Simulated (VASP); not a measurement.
Here is a VASP 6.6.1 calculation.

Contents of POSCAR:

```
Cu16CO
1.0
    5.1123820280      0.0000000000      0.0000000000
    2.5561910140      4.4274527101      0.0000000000
    0.0000000000      0.0000000000     24.2613636694
Cu C O
16 1 1
Direct
    0.0000000000      0.0000000000      0.3709601868
    0.5000000000      0.0000000000      0.3709601868
    0.0000000000      0.5000000000      0.3709601868
    0.5000000000      0.5000000000      0.3709601868
    0.1666666667      0.1666666667      0.4569867289
    0.6666666667      0.1666666667      0.4569867289
    0.1666666667      0.6666666667      0.4569867289
    0.6666666667      0.6666666667      0.4569867289
   -0.1646411654      0.3292823307      0.5427772648
    0.3333333333      0.3333333333      0.5418487434
   -0.1646411654      0.8353588346      0.5427772648
    0.3292823307      0.8353588346      0.5427772648
    0.0000000000      0.0000000000      0.6330503175
    0.4996245850      0.0007508300      0.6261362429
    0.0007508300      0.4996245850      0.6261362429
    0.4996245850      0.4996245850      0.6261362429
    0.0000000000      0.0000000000      0.7093439130
    0.0000000000      0.0000000000      0.7567065818
```

Contents of INCAR.step1:

```
  PREC = Accurate
  ENCUT = 520
  ISMEAR = 0
  SIGMA = 0.1
  LREAL = Auto
  LASPH = True
  NELM = 100
  LDIPOL = True
  IDIPOL = 3
  DIPOL = 0.5 0.5 0.526
  NBANDS = 108
  GGA = PE
  ALGO = Normal
  EDIFF = 1E-4
  LWAVE = True
  LCHARG = False
  LUSENCCL = False
```

INCAR.step2

```
  PREC = Accurate
  ENCUT = 520
  EDIFF = 1E-6
  ISMEAR = 0
  SIGMA = 0.1
  LREAL = Auto
  LASPH = True
  NELM = 100
  ALGO = Normal
  ISIF = 2
  LWAVE = False
  LCHARG = False
  LDIPOL = True
  IDIPOL = 3
  DIPOL = 0.5 0.5 0.526
  METAGGA = R2SCAN
  LMIXTAU = True
  NBANDS = 108
  ISTART = 1
  LUSENCCL = False
```

File KPOINTS:

```
Automatic mesh
0
Gamma
  6 6 1
```

Potentials or basis: VASP PAW PBE potentials, release 64 (Cu, C, O).

The run is started by

```console
$ cat potpaw_PBE.64/Cu/POTCAR potpaw_PBE.64/C/POTCAR potpaw_PBE.64/O/POTCAR > POTCAR
$ cp INCAR.step1 INCAR
$ mpirun -np 1 vasp_std > vasp.out
$ cp INCAR.step2 INCAR
$ mpirun -np 1 vasp_std > vasp.out
```

Estimate the band gap on the k mesh.

zero (bands 93 and 94 overlap by 0.72 eV).

Predict the largest force.

0.284 eV/Å.

Forces on the atoms (eV/Å):
```
Cu   0.000  0.000  0.284
Cu   0.000  0.023  0.210
Cu   0.020 -0.012  0.210
Cu  -0.020 -0.012  0.210
Cu   0.011  0.006 -0.048
Cu  -0.011  0.006 -0.048
Cu   0.000 -0.013 -0.048
Cu   0.000  0.000  0.109
Cu   0.000  0.002  0.007
Cu   0.000  0.000  0.016
Cu  -0.002 -0.001  0.007
Cu   0.002 -0.001  0.007
Cu   0.000  0.000 -0.103
Cu   0.000  0.003 -0.219
Cu   0.003 -0.002 -0.219
Cu  -0.003 -0.002 -0.219
C    0.000  0.000 -0.057
O    0.000  0.000 -0.099
```

Caveat: the PAW data sets were made with another functional, which shifts forces and pressure a little. With open d or f shells a metallic result of r2SCAN can be an artefact of self-interaction; +U or a hybrid may open a gap.

The r2SCAN single point behind this (18 atoms in its input) took 4.6 min on one NVIDIA H100 GPU, with one MPI rank of Intel Xeon Platinum 8481C (Sapphire Rapids). The host and GPU were shared with other jobs, which can slow a run.
